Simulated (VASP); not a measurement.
# Mo (Im-3m) in VASP: single point with PBE

Aim: the single point of Mo with PBE.

All numbers are computed with VASP 6.6.1; they aren't measurements. Logs are shortened: lines on timing, memory, paths and dates and some standing lists are left out, and cuts for length are marked.

### 1 The cell of the first run

Symmetry: Im-3m, No. 229, cubic system. The conventional cell has a = 3.161 Å, b = 3.161 Å, c = 3.161 Å, α = 90.00°, β = 90.00°, γ = 90.00°. Mo (site symmetry m-3m) has 14 Mo at 2.74 to 3.16 Å within 3.6 Å.

### 2 Single point, PBE

Contents of INCAR:

```
PREC = Accurate ; ENCUT = 520
EDIFF = 1E-6 ; ISMEAR = 0
SIGMA = 0.1 ; LREAL = Auto
LASPH = True ; NELM = 100
ALGO = Normal ; ISIF = 2
LWAVE = False ; LCHARG = False
GGA = PE ; NBANDS = 246
LUSENCCL = False
```

Contents of KPOINTS:

```
Automatic mesh
0
Gamma
  6 6 6
```

Contents of POSCAR:

```
Mo
1.0
    6.3212044168      0.0000000000     -6.3212044168
    6.3212044168     -6.3212044168      0.0000000000
    0.0000000000     -6.3212044168     -6.3212044168
Mo
32
Direct
    0.8750000000      0.8750000000      0.8750000000
    0.8750000000      0.3750000000      0.8750000000
    0.3750000000      0.8750000000      0.8750000000
    0.7500000000      0.7500000000      0.7500000000
    0.3750000000      0.3750000000      0.8750000000
    0.7500000000      0.2500000000      0.7500000000
    0.2500000000      0.7500000000      0.7500000000
    0.6250000000      0.6250000000      0.6250000000
    0.8750000000      0.8750000000      0.3750000000
    0.2500000000      0.2500000000      0.7500000000
    0.6250000000      0.1250000000      0.6250000000
    0.1250000000      0.6250000000      0.6250000000
    0.5000000000      0.5000000000      0.5000000000
    0.8750000000      0.3750000000      0.3750000000
    0.3750000000      0.8750000000      0.3750000000
    0.7500000000      0.7500000000      0.2500000000
    0.1250000000      0.1250000000      0.6250000000
    0.5000000000      0.0000000000      0.5000000000
    0.0000000000      0.5000000000      0.5000000000
    0.3750000000      0.3750000000      0.3750000000
    0.7500000000      0.2500000000      0.2500000000
    0.2500000000      0.7500000000      0.2500000000
    0.6250000000      0.6250000000      0.1250000000
    0.0000000000      1.0000000000      0.5000000000
    0.2500000000      0.2500000000      0.2500000000
    0.6250000000      0.1250000000      0.1250000000
    0.1250000000      0.6250000000      0.1250000000
    0.5000000000      0.5000000000      0.0000000000
    0.1250000000      0.1250000000      0.1250000000
    0.5000000000      0.0000000000      0.0000000000
    0.0000000000      0.5000000000      0.0000000000
    0.0000000000      0.0000000000      0.0000000000
```

Potentials or basis: VASP PAW PBE potentials, release 64 (Mo_sv).

On the command line:

```console
$ cat potpaw_PBE.64/Mo_sv/POTCAR > POTCAR
$ mpirun -np 1 vasp_std > vasp.out
```

OUTCAR:

```text
PREC = Accurate
   ENCUT = 520
   EDIFF = 1E-6
   ISMEAR = 0
   LREAL = Auto
   LASPH = True
   NELM = 100
   ISIF = 2
   GGA = PE

 ion  position               nearest neighbor table
   1  0.875  0.875  0.875-   6 2.74   7 2.74  16 2.74  24 2.74  30 2.74  31 2.74   4 2.74  32 2.74
                            12 3.16  26 3.16  27 3.16  11 3.16  17 3.16  23 3.16
   2  0.875  0.375  0.875-   4 2.74  10 2.74  19 2.74  21 2.74  28 2.74  32 2.74  31 2.74   6 2.74
                            23 3.16  26 3.16  17 3.16  29 3.16   8 3.16  12 3.16
   3  0.375  0.875  0.875-   4 2.74  10 2.74  18 2.74  22 2.74  28 2.74  32 2.74  30 2.74   7 2.74
                            23 3.16  27 3.16  17 3.16  29 3.16   8 3.16  11 3.16
   4  0.750  0.750  0.750-   2 2.74   3 2.74   9 2.74  11 2.74  12 2.74  23 2.74   1 2.74   8 2.74
                            19 3.16  18 3.16  24 3.16  28 3.16  30 3.16  31 3.16
   5  0.375  0.375  0.875-   6 2.74   7 2.74  13 2.74  25 2.74  30 2.74  31 2.74  10 2.74  28 2.74
                            26 3.16  27 3.16  12 3.16  29 3.16   8 3.16  11 3.16
   6  0.750  0.250  0.750-   1 2.74   5 2.74   8 2.74  14 2.74  17 2.74  26 2.74  11 2.74   2 2.74
                            19 3.16  24 3.16  13 3.16  28 3.16  30 3.16  32 3.16
   7  0.250  0.750  0.750-   1 2.74   5 2.74   8 2.74  15 2.74  17 2.74  27 2.74  12 2.74   3 2.74
                            18 3.16  24 3.16  13 3.16  28 3.16  31 3.16  32 3.16
   8  0.625  0.625  0.625-   6 2.74   7 2.74  16 2.74  18 2.74  19 2.74  28 2.74   4 2.74  13 2.74
                            14 3.16  15 3.16   3 3.16   2 3.16   9 3.16   5 3.16
   9  0.875  0.875  0.375-   4 2.74  18 2.74  19 2.74  21 2.74  22 2.74  32 2.74  24 2.74  16 2.74
[... 33 lines left out ...]
  26  0.625  0.125  0.125-   6 2.74  16 2.74  18 2.74  25 2.74  28 2.74  32 2.74  30 2.74  21 2.74
                            20 3.16   1 3.16   9 3.16  15 3.16   2 3.16   5 3.16
  27  0.125  0.625  0.125-   7 2.74  16 2.74  19 2.74  25 2.74  28 2.74  32 2.74  31 2.74  22 2.74
                            20 3.16   1 3.16   9 3.16  14 3.16   3 3.16   5 3.16
  28  0.500  0.500  0.000-   2 2.74   3 2.74   8 2.74  20 2.74  26 2.74  27 2.74   5 2.74  23 2.74
                            21 3.16  22 3.16   7 3.16  25 3.16   4 3.16   6 3.16
  29  0.125  0.125  0.125-  10 2.74  21 2.74  22 2.74  24 2.74  30 2.74  31 2.74  25 2.74  32 2.74
                             5 3.16   9 3.16   2 3.16  14 3.16  15 3.16   3 3.16
  30  0.500  0.000  0.000-   1 2.74   5 2.74  11 2.74  15 2.74  23 2.74  29 2.74  26 2.74   3 2.74
                            16 3.16  22 3.16  10 3.16  25 3.16   4 3.16   6 3.16
  31  0.000  0.500  0.000-   1 2.74   5 2.74  12 2.74  14 2.74  23 2.74  29 2.74  27 2.74   2 2.74
                            16 3.16  21 3.16  10 3.16  25 3.16   4 3.16   7 3.16
  32  0.000  0.000  0.000-   2 2.74   3 2.74   9 2.74  17 2.74  26 2.74  27 2.74   1 2.74  29 2.74
                             7 3.16  21 3.16  22 3.16   6 3.16  10 3.16  16 3.16

  LATTYP: Found a face centered cubic cell.
 ALAT       =    12.6424088336

  Lattice vectors:

 A1 = (   6.3212044168,   0.0000000000,  -6.3212044168)
 A2 = (   6.3212044168,  -6.3212044168,   0.0000000000)
 A3 = (   0.0000000000,  -6.3212044168,  -6.3212044168)

Analysis of symmetry for initial positions (statically):
=====================================================================
 Subroutine PRICEL returns following result:

  LATTYP: Found a body centered cubic cell.
 ALAT       =     3.1606022084

  Lattice vectors:

 A1 = (  -1.5803011042,   1.5803011042,   1.5803011042)
 A2 = (   1.5803011042,  -1.5803011042,   1.5803011042)
 A3 = (   1.5803011042,   1.5803011042,  -1.5803011042)

  32 primitive cells build up your supercell.

 Routine SETGRP: Setting up the symmetry group for a
 face centered cubic supercell.

 Subroutine GETGRP returns: Found 48 space group operations
 (whereof 48 operations were pure point group operations)
 out of a pool of 48 trial point group operations.

The static configuration has the point symmetry O_h .

Analysis of symmetry for dynamics (positions and initial velocities):
=====================================================================
 Subroutine PRICEL returns following result:

  LATTYP: Found a body centered cubic cell.
 ALAT       =     3.1606022084

  Lattice vectors:

 A1 = (  -1.5803011042,   1.5803011042,   1.5803011042)
 A2 = (   1.5803011042,  -1.5803011042,   1.5803011042)
 A3 = (   1.5803011042,   1.5803011042,  -1.5803011042)

  32 primitive cells build up your supercell.

 Routine SETGRP: Setting up the symmetry group for a
[... 38 lines left out ...]
 Grid dimensions read from file:
 generate k-points for:    6    6    6

 Generating k-lattice:

  Cartesian coordinates                     Fractional coordinates (reciprocal lattice)
     0.013183142  0.013183142 -0.013183142     0.166666667  0.000000000  0.000000000
     0.013183142 -0.013183142  0.013183142     0.000000000  0.166666667  0.000000000
    -0.013183142 -0.013183142 -0.013183142     0.000000000  0.000000000  0.166666667

  Length of vectors
     0.022833871  0.022833871  0.022833871

  Shift w.r.t. Gamma in fractional coordinates (k-lattice)
     0.000000000  0.000000000  0.000000000

 Subroutine IBZKPT returns following result:
 ===========================================

 Found     16 irreducible k-points:

 Following reciprocal coordinates:
            Coordinates               Weight
  0.000000  0.000000  0.000000      1.000000
  0.166667  0.000000  0.000000      8.000000
  0.333333  0.000000  0.000000      8.000000
  0.500000  0.000000  0.000000      4.000000
  0.166667  0.166667  0.000000      6.000000
  0.333333  0.166667  0.000000     24.000000
[... 8 lines left out ...]
 -0.333333  0.333333  0.166667     24.000000
 -0.333333  0.500000  0.166667     12.000000
   k-points           NKPTS =     16   k-points in BZ     NKDIM =     16   number of bands    NBANDS=    246
   number of dos      NEDOS =    301   number of ions     NIONS =     32
   total plane-waves  NPLWV = 343000
   dimension x,y,z NGX =    70 NGY =   70 NGZ =   70
   dimension x,y,z NGXF=   140 NGYF=  140 NGZF=  140
   ions per type =              32
   NGX,Y,Z   is equivalent  to a cutoff of  13.02, 13.02, 13.02 a.u.
   NGXF,Y,Z  is equivalent  to a cutoff of  26.04, 26.04, 26.04 a.u.
 SYSTEM =  unknown system
   PREC   = accura    normal or accurate (medium, high low for compatibility)
   ISTART =      0    job   : 0-new  1-cont  2-samecut
   ICHARG =      2    charge: 1-file 2-atom 10-const
   ISPIN  =      1    spin polarized calculation?
   LNONCOLLINEAR =      F non collinear calculations
   LSORBIT =      F    spin-orbit coupling
   LASPH  =      T    aspherical Exc in radial PAW
   ENCUT  =  520.0 eV  38.22 Ry    6.18 a.u.  16.62 16.62 16.62*2*pi/ulx,y,z
   NELM   =    100;   NELMIN=  2; NELMDL= -5     # of ELM steps
   EDIFF  = 0.1E-05   stopping-criterion for ELM
   LREAL  =      T    real-space projection
   EDIFFG = 0.1E-04   stopping-criterion for IOM
   NSW    =      0    number of steps for IOM
   IBRION =     -1    ionic relax: 0-MD 1-quasi-New 2-CG
   NFREE  =      0    steps in history (QN), initial steepest desc. (CG)
   ISIF   =      2    stress and relaxation
   ISYM   =      2    0-nonsym 1-usesym 2-fastsym
   POTIM  = 0.5000    time-step for ionic-motion
   TEBEG  =    0.0;   TEEND  =   0.0 temperature during run
   PSTRESS=    0.0 pullay stress
   NELECT =     448.0000    total number of electrons
   NUPDOWN=      -1.0000    fix difference up-down
   EMIN   =  10.00;   EMAX   =-10.00  energy-range for DOS
   EFERMI =   0.00;   METHOD = LEGACY
   ISMEAR =     0;   SIGMA  =   0.10  broadening in eV -4-tet -1-fermi 0-gaus
   EFERMI_NEDOS =   21; number of points for ismear=-14 and -15
   IALGO  =     38    algorithm
   IMIX   =      4    mixing-type and parameters
     AMIX     =   0.40;   BMIX     =  1.00
     AMIX_MAG =   1.60;   BMIX_MAG =  1.00
  volume/ion in A,a.u.               =      15.79       106.53
  Fermi-wavevector in a.u.,A,eV,Ry     =   1.572863  2.972281 33.659442  2.473899
  Thomas-Fermi vector in A             =   2.674234
   LORBIT       =      0    0 simple, 1 ext, 2 COOP (PROOUT), +10 PAW based schemes
   GGA     = PE    functional components
   LHFCALC =     F    Hartree Fock is set to
   AEXX    =    0.0000 exact exchange contribution
   IVDW    =     0    specifies the selected vdW correction
   LEPSILON=     F    determine dielectric tensor
   LRPA    =     F    only Hartree local field effects (RPA)
 non-spin polarized calculation
 Gauss-broadening in eV      SIGMA  =   0.10
  energy-cutoff  :      520.00
  volume of cell :      505.16
 maximum number of plane-waves:     13655
 NGX is ok and might be reduce to    70

 number of electron     447.9999991 magnetization

 Free energy of the ion-electron system (eV)
  ---------------------------------------------------
  ext. energy  EPLUGINS =         0.00000000
  ---------------------------------------------------
  free energy    TOTEN  =      -350.03795057 eV

  energy without entropy =     -349.96477039  energy(sigma->0) =     -350.00136048

 E-fermi :  12.4197     XC(G=0): -13.3362

 val. band max:       12.3900082625   @ k =   0.3333   0.1667   0.0000
 cond. band min:      12.4240955874   @ k =   0.3333   0.1667   0.0000
 fundamental gap:      0.0340873249
 Fermi energy:        12.4197403920

 k-point     1 :       0.0000    0.0000    0.0000
  band No.  band energies     occupation
      1     -48.8519      2.00000
      2     -48.6846      2.00000
      3     -48.6846      2.00000
      4     -48.6846      2.00000
      5     -48.6846      2.00000
      6     -48.6846      2.00000
[... 3813 lines left out ...]
    235      13.2089      0.00000
    236      13.2108      0.00000
 [bands above 236 left out]

------------------------ aborting loop because EDIFF is reached ----------------------------------------

  FORCE on cell =-STRESS in cart. coord.  units (eV):
  Direction    XX          YY          ZZ          XY          YZ          ZX
  --------------------------------------------------------------------------------------
  -------------------------------------------------------------------------------------
  Total        1.9473040      1.9473040      1.9473040      0.0000000      0.0000000     -0.0000000
  in kB        6.1761075      6.1761075      6.1761075      0.0000000      0.0000000     -0.0000000
  external PRESSURE =       6.1761075 kB  Pullay stress =       0.0000000 kB

 VOLUME and BASIS-vectors are now :
 -----------------------------------------------------------------------------
  energy-cutoff  :      520.00
  volume of cell :      505.16
      direct lattice vectors                 reciprocal lattice vectors
     6.321204417  0.000000000 -6.321204417     0.079098850  0.079098850 -0.079098850
     6.321204417 -6.321204417  0.000000000     0.079098850 -0.079098850  0.079098850
     0.000000000 -6.321204417 -6.321204417    -0.079098850 -0.079098850 -0.079098850

 POSITION                                       TOTAL-FORCE (eV/Angst)
 -----------------------------------------------------------------------------------
     11.06211    -11.06211    -11.06211        -0.000000      0.000000      0.000000
      7.90151     -7.90151    -11.06211         0.000000     -0.000000      0.000000
      7.90151    -11.06211     -7.90151         0.000000     -0.000000     -0.000000
      9.48181     -9.48181     -9.48181         0.000000     -0.000000     -0.000000
      4.74090     -7.90151     -7.90151        -0.000000      0.000000     -0.000000
      6.32120     -6.32120     -9.48181        -0.000000     -0.000000     -0.000000
[... 24 lines left out ...]
      3.16060     -3.16060      0.00000        -0.000000      0.000000      0.000000
      0.00000      0.00000      0.00000        -0.000000     -0.000000      0.000000
 -----------------------------------------------------------------------------------
    total drift:                                0.000000     -0.000000     -0.000000

  FREE ENERGIE OF THE ION-ELECTRON SYSTEM (eV)
  ---------------------------------------------------
  free  energy   TOTEN  =      -350.0379505693 eV

  energy  without entropy=     -349.9647703908  energy(sigma->0) =     -350.00136048
```

It took 4.8 min on 1 × NVIDIA H100 80GB with 1 thread of AMD EPYC 7R13 (Zen 3), shared host; peak memory 2.3 GiB.

What came out:

- Free energy: -350.0380 eV
- Pressure: 0.6 GPa
- Band gap on the k mesh: zero (bands 224 and 225 overlap by 0.37 eV)

The gap in the log of VASP goes by the Fermi energy; the results here count the filled bands.